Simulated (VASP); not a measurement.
# SiC (F-43m) in VASP: a series of runs

SiC is run at these levels: r2SCAN; tasks: single point.

Everything below comes from runs of VASP 6.6.1. Logs are shortened: lines on timing, memory, paths and dates and some standing lists are left out, and cuts for length are marked.

## Step 1: The cell of the first run

Symmetry: F-43m, No. 216, cubic system. Conventional cell: a = 4.378 Å, b = 4.378 Å, c = 4.378 Å, α = 90.00°, β = 90.00°, γ = 90.00°. Si (site symmetry -43m) has 4 C at 1.90 Å within 2.5 Å. C (site symmetry -43m) has 4 Si at 1.90 Å within 2.5 Å.

## Step 2: Single point, r2SCAN

Input file POSCAR:

```
SiC
1.0
    0.0000000000      2.1890663044      2.1890663044
    2.1890663044      0.0000000000      2.1890663044
    2.1890663044      2.1890663044      0.0000000000
Si C
1 1
Direct
    0.0000000000      0.0000000000      0.0000000000
    0.7500000000      0.7500000000      0.7500000000
```

Input file INCAR.step1:

```
  PREC = Accurate
  ENCUT = 660
  ISMEAR = 0
  SIGMA = 0.01
  LREAL = F
  LASPH = T
  NELM = 120
  NBANDS = 11
  GGA = PE
  ALGO = Normal
  EDIFF = 1E-5
  LWAVE = T
  LCHARG = F
  GGA_COMPAT = F
```

Input file INCAR.step2:

```
  PREC = Accurate
  ENCUT = 660
  EDIFF = 1E-6
  ISMEAR = 0
  SIGMA = 0.01
  LREAL = F
  LASPH = T
  NELM = 120
  ALGO = Normal
  ISIF = 2
  LWAVE = F
  LCHARG = F
  METAGGA = R2SCAN
  LMIXTAU = T
  NBANDS = 11
  ISTART = 1
  GGA_COMPAT = F
```

Input file KPOINTS:

```
Automatic mesh
0
Gamma
  8 8 8
```

Potentials or basis: VASP PAW PBE potentials, release 64 (Si, C).

The run is started by

```console
$ cat potpaw_PBE.64/Si/POTCAR potpaw_PBE.64/C/POTCAR > POTCAR
$ cp INCAR.step1 INCAR
$ mpirun -np 1 vasp_std > vasp.out
$ cp INCAR.step2 INCAR
$ mpirun -np 1 vasp_std > vasp.out
```

OUTCAR:

```text
PREC = Accurate
   ENCUT = 660
   EDIFF = 1E-6
   ISMEAR = 0
   LREAL = F
   LASPH = T
   NELM = 120
   ISIF = 2
   METAGGA = R2SCAN
   ISTART = 1

 ion  position               nearest neighbor table
   1  0.000  0.000  0.000-   2 1.90   2 1.90   2 1.90   2 1.90
   2  0.750  0.750  0.750-   1 1.90   1 1.90   1 1.90   1 1.90

  LATTYP: Found a face centered cubic cell.
 ALAT       =     4.3781326088

  Lattice vectors:

 A1 = (   0.0000000000,   2.1890663044,   2.1890663044)
 A2 = (   2.1890663044,   0.0000000000,   2.1890663044)
 A3 = (   2.1890663044,   2.1890663044,   0.0000000000)

Analysis of symmetry for initial positions (statically):
=====================================================================
 Subroutine PRICEL returns:
 Original cell was already a primitive cell.

 Routine SETGRP: Setting up the symmetry group for a
 face centered cubic supercell.

 Subroutine GETGRP returns: Found 24 space group operations
 (whereof 24 operations were pure point group operations)
 out of a pool of 48 trial point group operations.

The static configuration has the point symmetry T_d .

Analysis of symmetry for dynamics (positions and initial velocities):
=====================================================================
 Subroutine PRICEL returns:
 Original cell was already a primitive cell.

 Routine SETGRP: Setting up the symmetry group for a
 face centered cubic supercell.

 Subroutine GETGRP returns: Found 24 space group operations
 (whereof 24 operations were pure point group operations)
 out of a pool of 48 trial point group operations.

The dynamic configuration has the point symmetry T_d .

 Subroutine INISYM returns: Found 24 space group operations
 (whereof 24 operations are pure point group operations),
 and found     1 'primitive' translations

----------------------------------------------------------------------------------------

                                     Primitive cell

  volume of cell :      20.9801

  direct lattice vectors                    reciprocal lattice vectors
     0.000000000  2.189066304  2.189066304    -0.228407883  0.228407883  0.228407883
     2.189066304  0.000000000  2.189066304     0.228407883 -0.228407883  0.228407883
     2.189066304  2.189066304  0.000000000     0.228407883  0.228407883 -0.228407883

  length of vectors
     3.095807257  3.095807257  3.095807257     0.395614058  0.395614058  0.395614058

  position of ions in fractional coordinates (direct lattice)
     0.000000000  0.000000000  0.000000000
     0.750000000  0.750000000  0.750000000

[... 86 lines left out ...]
   PSTRESS=    0.0 pullay stress
   NELECT =       8.0000    total number of electrons
   NUPDOWN=      -1.0000    fix difference up-down
   EMIN   =  10.00;   EMAX   =-10.00  energy-range for DOS
   EFERMI =   0.00;   METHOD = LEGACY
   ISMEAR =     0;   SIGMA  =   0.01  broadening in eV -4-tet -1-fermi 0-gaus
   EFERMI_NEDOS =   21; number of points for ismear=-14 and -15
   IALGO  =     38    algorithm
   IMIX   =      4    mixing-type and parameters
     AMIX     =   0.40;   BMIX     =  1.00
     AMIX_MAG =   1.60;   BMIX_MAG =  1.00
  volume/ion in A,a.u.               =      10.49        70.79
  Fermi-wavevector in a.u.,A,eV,Ry     =   1.187142  2.243373 19.174766  1.409306
  Thomas-Fermi vector in A             =   2.323299
   LORBIT       =      0    0 simple, 1 ext, 2 COOP (PROOUT), +10 PAW based schemes
   METAGGA = R2SCAN    functional components
   LHFCALC =     F    Hartree Fock is set to
   AEXX    =    0.0000 exact exchange contribution
   IVDW    =     0    specifies the selected vdW correction
   LEPSILON=     F    determine dielectric tensor
   LRPA    =     F    only Hartree local field effects (RPA)
 non-spin polarized calculation
 Gauss-broadening in eV      SIGMA  =   0.01
  energy-cutoff  :      660.00
  volume of cell :       20.98
 maximum number of plane-waves:       869
 NGX is ok and might be reduce to    28

 number of electron       8.0000000 magnetization

 Free energy of the ion-electron system (eV)
  ---------------------------------------------------
  ext. energy  EPLUGINS =         0.00000000
  ---------------------------------------------------
  free energy    TOTEN  =       -19.32699312 eV

  energy without entropy =      -19.32699312  energy(sigma->0) =      -19.32699312

 E-fermi :   7.8702     XC(G=0): -11.8719

 val. band max:        7.8272387777   @ k =   0.0000   0.0000   0.0000
 cond. band min:       9.5626067428   @ k =   0.5000   0.5000   0.0000
 fundamental gap:      1.7353679650
 Fermi energy:         7.8701934047

 k-point     1 :       0.0000    0.0000    0.0000
  band No.  band energies     occupation
      1      -8.2414      2.00000
      2       7.8272      2.00000
      3       7.8272      2.00000
      4       7.8272      2.00000
      5      14.4882      0.00000
      6      15.5755      0.00000
      7      15.5755      0.00000
      8      15.5755      0.00000
      9      22.9526      0.00000
     10      22.9526      0.00000
     11      25.3645      0.00000
[... 309 lines left out ...]
 k-point    24 :      -0.3750    0.2500    0.1250
  band No.  band energies     occupation
      1      -4.0152      2.00000
      2      -0.1945      2.00000
      3       4.0018      2.00000
      4       5.5022      2.00000
      5      13.5731      0.00000
      6      15.5857      0.00000
      7      18.6087      0.00000
      8      19.5562      0.00000
      9      22.0217      0.00000
     10      24.9504      0.00000
     11      28.1903      0.00000

 [... further k-points ...]

------------------------ aborting loop because EDIFF is reached ----------------------------------------

  FORCE on cell =-STRESS in cart. coord.  units (eV):
  Direction    XX          YY          ZZ          XY          YZ          ZX
  --------------------------------------------------------------------------------------
  -------------------------------------------------------------------------------------
  Total       -0.4813796     -0.4813796     -0.4813796      0.0000000      0.0000000     -0.0000000
  in kB      -36.7613550    -36.7613550    -36.7613550      0.0000000      0.0000000     -0.0000000
  external PRESSURE =     -36.7613550 kB  Pullay stress =       0.0000000 kB

 VOLUME and BASIS-vectors are now :
 -----------------------------------------------------------------------------
  energy-cutoff  :      660.00
  volume of cell :       20.98
      direct lattice vectors                 reciprocal lattice vectors
     0.000000000  2.189066304  2.189066304    -0.228407883  0.228407883  0.228407883
     2.189066304  0.000000000  2.189066304     0.228407883 -0.228407883  0.228407883
     2.189066304  2.189066304  0.000000000     0.228407883  0.228407883 -0.228407883

 POSITION                                       TOTAL-FORCE (eV/Angst)
 -----------------------------------------------------------------------------------
      0.00000      0.00000      0.00000        -0.000000     -0.000000     -0.000000
      3.28360      3.28360      3.28360         0.000000      0.000000      0.000000
 -----------------------------------------------------------------------------------
    total drift:                                0.000000      0.000000      0.000000

  FREE ENERGIE OF THE ION-ELECTRON SYSTEM (eV)
  ---------------------------------------------------
  free  energy   TOTEN  =       -19.3269931193 eV

  energy  without entropy=      -19.3269931193  energy(sigma->0) =      -19.32699312
```

OUTCAR.step1:

```text
PREC = Accurate
   ENCUT = 660
   ISMEAR = 0
   LREAL = F
   LASPH = T
[... 557 lines left out ...]
 -----------------------------------------------------------------------------------
      0.00000      0.00000      0.00000        -0.000000     -0.000000     -0.000000
      3.28360      3.28360      3.28360         0.000000      0.000000      0.000000
 -----------------------------------------------------------------------------------
    total drift:                                0.000000      0.000000      0.000000

  FREE ENERGIE OF THE ION-ELECTRON SYSTEM (eV)
  ---------------------------------------------------
  free  energy   TOTEN  =       -15.0629530986 eV

  energy  without entropy=      -15.0629530986  energy(sigma->0) =      -15.06295310
```

It took 26 s on 1 thread of Intel Xeon 8481C, shared host; peak memory 0.16 GiB.

What came out:

| Item | Value |
| --- | --- |
| Free energy | -19.3270 eV |
| Pressure | -3.7 GPa |
| Band gap on the k mesh | 1.74 eV (least direct gap 5.04 eV) |

Levels at points of the mesh, in eV from the valence-band top:
| k point | band 1 | band 2 | band 3 | band 4 | band 5 | band 6 | band 7 | band 8 | band 9 |
| --- | --- | --- | --- | --- | --- | --- | --- | --- | --- |
| (0.00, 0.00, 0.00) | -16.07 | 0.00 | 0.00 | 0.00 | 6.66 | 7.75 | 7.75 | 7.75 | 15.13 |
| (0.50, 0.00, 0.00) | -12.50 | -8.74 | -1.10 | -1.10 | 5.86 | 7.69 | 7.69 | 10.87 | 17.23 |
| (0.50, 0.50, 0.00) | -11.05 | -8.01 | -3.31 | -3.31 | 1.74 | 4.77 | 14.96 | 14.96 | 15.79 |

Caveat: the cell stands under tension; the PAW data sets were made with another functional, which shifts forces and pressure a little. A k mesh can miss the band edges.

## Step 3: Single point, r2SCAN

This run uses another cell than the first one, of 10.18 Å³/atom.

Input file POSCAR:

```
SiC
1.0
    0.0000000000      2.1672845501      2.1672845501
    2.1672845501      0.0000000000      2.1672845501
    2.1672845501      2.1672845501      0.0000000000
Si C
1 1
Direct
    0.0000000000      0.0000000000      0.0000000000
    0.7500000000      0.7500000000      0.7500000000
```

Input file INCAR.step1:

```
SYSTEM = SiC
PREC = Accurate ; ENCUT = 660
ISMEAR = 0 ; SIGMA = 0.01
LREAL = .FALSE. ; LASPH = .TRUE.
NELM = 120 ; NBANDS = 11
GGA = PE ; ALGO = Normal
EDIFF = 1E-5 ; LWAVE = .TRUE.
LCHARG = .FALSE. ; GGA_COMPAT = .FALSE.
```

Input file INCAR.step2:

```
SYSTEM = SiC
PREC = Accurate ; ENCUT = 660
EDIFF = 1E-6 ; ISMEAR = 0
SIGMA = 0.01 ; LREAL = .FALSE.
LASPH = .TRUE. ; NELM = 120
ALGO = Normal ; ISIF = 2
LWAVE = .FALSE. ; LCHARG = .FALSE.
METAGGA = R2SCAN ; LMIXTAU = .TRUE.
NBANDS = 11 ; ISTART = 1
GGA_COMPAT = .FALSE.
```

Input file KPOINTS:

```
regular mesh
0
G
  8 8 8
  0 0 0
```

Potentials or basis: VASP PAW PBE potentials, release 64 (Si, C).

The run is started by

```console
$ cat potpaw_PBE.64/Si/POTCAR potpaw_PBE.64/C/POTCAR > POTCAR
$ cp INCAR.step1 INCAR
$ mpirun -np 1 vasp_std > vasp.out
$ cp INCAR.step2 INCAR
$ mpirun -np 1 vasp_std > vasp.out
```

Run time: 40 s. Hardware: 1 thread of Intel Xeon 8481C, shared host; peak memory 0.16 GiB.

It converged, with:

| Property | Result |
| --- | --- |
| Free energy | -19.3276 eV |
| Pressure | 3.1 GPa |
| Band gap on the k mesh | 1.72 eV (least direct gap 5.08 eV) |

Levels at points of the mesh, in eV from the valence-band top:
| k point | band 2 | band 3 | band 4 | band 5 | band 6 | band 7 |
| --- | --- | --- | --- | --- | --- | --- |
| (0.00, 0.00, 0.00) | 0.00 | 0.00 | 0.00 | 7.04 | 7.97 | 7.97 |
| (0.50, 0.00, 0.00) | -8.91 | -1.11 | -1.11 | 6.15 | 7.82 | 7.82 |
| (0.50, 0.50, 0.00) | -8.10 | -3.37 | -3.37 | 1.72 | 4.89 | 15.33 |

Caveat: the cell stands under pressure; the PAW data sets were made with another functional, which shifts forces and pressure a little.
